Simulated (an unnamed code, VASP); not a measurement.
## One calculation of Si, two programs

```xyz
1
Lattice="1.3306 -2.2506 0.0000 1.3306 2.2506 0.0000 0.0000 0.0000 2.4987" Properties=species:S:1:pos:R:3 pbc="T T T"
Si    0.0000    0.0000    1.2494
```

Change from the starting cell: the structure that the rattled cell fell into.

Alike in both runs: task relaxation of cell and atoms; functional PBE; k mesh 24 × 24 × 22; occupations gaussian, width 0.1 eV; no spin polarisation.

|  | VASP | unnamed code |
| --- | --- | --- |
| version | VASP 6.6.1 | unnamed code |
| potentials or method | VASP PAW PBE potentials, release 64 (Si) | scalar-relativistic, plane waves, PAW |
| plane-wave cutoff (eV) | 600 | 420 |
| valence electrons in the cell | 4 | 4 |

```csv
,VASP,unnamed code,unnamed code less VASP
"gap on the k mesh at the Fermi level, each at its own relaxed structure (eV)",none,none,-
relaxed volume (Å³/atom),15.10,15.10,+0.004
relaxed length of the cell vector where the two differ most in proportion (Å),2.644,2.648,+0.0039
```

A gap of «none» marks a metal or a gap that the smearing closes.

How long it took:

- unnamed code: 83 s of wall time on 1 thread of an Arm Neoverse V2, started by `dft run input.yaml --threads 1 --pin off --max-ram 2560MiB --backend cpu --events-out ev --progress --plain --runs-dir out`.

Each time is that of a single run on a shared host, so it is rough. The unnamed code's time covers its whole relaxation, of 7 steps. The unnamed code was a development build.
